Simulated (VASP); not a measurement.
Set up this calculation in VASP 6.6.1, as the native input.

| Item | Value |
| --- | --- |
| Task | single point |
| Functional | PBE |
| Potentials or basis | VASP PAW PBE potentials, release 64 (Al, Ni) |
| Cutoff | 520 eV |
| k mesh | 7 × 5 × 1 |
| Occupations | gaussian, width 0.1 eV |
| Spin | no spin polarisation |
| Dipole correction | yes |
| Further INCAR settings | ALGO = Normal; EDIFF = 1e-06; NBANDS = 55; NELMDL = -8 |

The structure of Al4Ni3 lies in POSCAR:

```
Al4Ni3
1.0
    3.9941957300      0.0000000000      0.0000000000
    0.0000000000      4.8808620000      0.0000000000
    0.0000000000      0.0000000000     30.9511748261
Al Ni
8 6
Direct
    0.5000000000      0.3519170000      0.3230895130
    0.0000000000      0.6480830000      0.3603425359
    0.5000000000      0.0000000000      0.3975955673
    0.0000000000      0.3519170000      0.4348485987
    0.5000000000      0.6462035500      0.4743477034
    0.0000000000     -0.0043635602      0.5100230695
    0.5000000000      0.3528536889      0.5505329437
    0.0000000000      0.6515304157      0.5864250532
    0.5000000000      0.8534280000      0.3230895130
    0.0000000000      0.1465720000      0.3603425359
    0.0000000000      0.8534280000      0.4348485987
    0.5000000000      0.1482190988      0.4731137046
    0.5000000000      0.8560700970      0.5502171853
    0.0000000000      0.1504252261      0.5815639014
```

The input as run:

INCAR

```
SYSTEM = Al4Ni3
PREC = Accurate
ENCUT = 520
EDIFF = 1E-6
ISMEAR = 0
SIGMA = 0.1
LREAL = .False.
LASPH = .True.
NELM = 120
ALGO = Normal
ISIF = 2
LWAVE = .False.
LCHARG = .False.
LDIPOL = .True.
IDIPOL = 3
DIPOL = 0.5 0.5 0.454
GGA = PE
NBANDS = 55
GGA_COMPAT = .False.
NELMDL = -8
```

KPOINTS

```
Automatic mesh
0
Gamma
  7 5 1
  0 0 0
```

Potentials or basis: VASP PAW PBE potentials, release 64 (Al, Ni).

Run with:

```console
$ cat potpaw_PBE.64/Al/POTCAR potpaw_PBE.64/Ni/POTCAR > POTCAR
$ mpirun -np 1 vasp_std > vasp.out
```

It gave:

The largest force is 0.682 eV/Å and the band gap on the k mesh is zero (bands 42 and 43 overlap by 1.67 eV).

Run time: 25 min on 1 thread of Oxide Virtual Turin-like Processor (shared host), peak memory 0.69 GiB.
